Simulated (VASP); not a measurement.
Write the native input for VASP 6.6.1 that does the following.

- Task: single point
- Functional: r2SCAN
- Potentials or basis: VASP PAW PBE potentials, release 64 (Rh_pv)
- Cutoff: 520 eV
- k mesh: 18 × 18 × 12
- Occupations: gaussian, width 0.15 eV
- Spin: no spin polarisation
- Dipole correction: no
- Further INCAR settings: ALGO = Normal; EDIFF = 1e-06; NBANDS = 22

The system is Rh.

```xyz
2
Lattice="2.7310 0.0000 0.0000 -1.3655 2.3651 0.0000 0.0000 0.0000 4.3621" Properties=species:S:1:pos:R:3 pbc="T T T"
Rh    1.3655    0.7884    3.2715
Rh    0.0000    1.5767    1.0905
```

This cell differs from its parent crystal: strain +0.000 along x and y, -0.015 along z.

These files were run (other wordings do the same):

POSCAR

```
Rh
1.0
    2.7309790422      0.0000000000      0.0000000000
   -1.3654895211      2.3650972278      0.0000000000
    0.0000000000      0.0000000000      4.3620616650
Rh
2
Direct
    0.6666666667      0.3333333333      0.7500000000
    0.3333333333      0.6666666667      0.2500000000
```

INCAR.step1

```
PREC     = Accurate       # precision mode
ENCUT    = 520            # plane-wave cutoff, eV
ISMEAR   = 0              # smearing method
SIGMA    = 0.15           # smearing width, eV
LREAL    = False          # projectors in reciprocal space
LASPH    = True           # aspherical terms in the spheres
NELM     = 80             # most SCF steps
NBANDS   = 22             # bands
GGA      = PE             # functional
ALGO     = Normal         # electronic algorithm
EDIFF    = 1E-4           # SCF threshold, eV
LWAVE    = True           # write WAVECAR
LCHARG   = False          # write CHGCAR
```

INCAR.step2

```
PREC     = Accurate       # precision mode
ENCUT    = 520            # plane-wave cutoff, eV
EDIFF    = 1E-6           # SCF threshold, eV
ISMEAR   = 0              # smearing method
SIGMA    = 0.15           # smearing width, eV
LREAL    = False          # projectors in reciprocal space
LASPH    = True           # aspherical terms in the spheres
NELM     = 80             # most SCF steps
ALGO     = Normal         # electronic algorithm
ISIF     = 2              # what is computed and relaxed
LWAVE    = False          # write WAVECAR
LCHARG   = False          # write CHGCAR
METAGGA  = R2SCAN         # meta-GGA
LMIXTAU  = True         
NBANDS   = 22             # bands
ISTART   = 1
```

KPOINTS

```
regular mesh
0
Gamma
  18 18 12
```

Potentials or basis: VASP PAW PBE potentials, release 64 (Rh_pv).

The run is started by

```bash
$ cat potpaw_PBE.64/Rh_pv/POTCAR > POTCAR
$ cp INCAR.step1 INCAR
$ mpirun -np 1 vasp_std > vasp.out
$ cp INCAR.step2 INCAR
$ mpirun -np 1 vasp_std > vasp.out
```

Results of the run:

- Pressure: -4.9 GPa
- Band gap on the k mesh: zero (bands 15 and 16 overlap by 2.40 eV)

Caveat: the cell differs from its parent crystal (strain +0.000 along x and y, -0.015 along z); the cell stands under tension; the PAW data sets were made with another functional, which shifts forces and pressure a little.

Run time: 5.4 min on 1 thread of Intel(R) Xeon(R) 6975P-C (Granite Rapids) (shared host), peak memory 0.23 GiB.
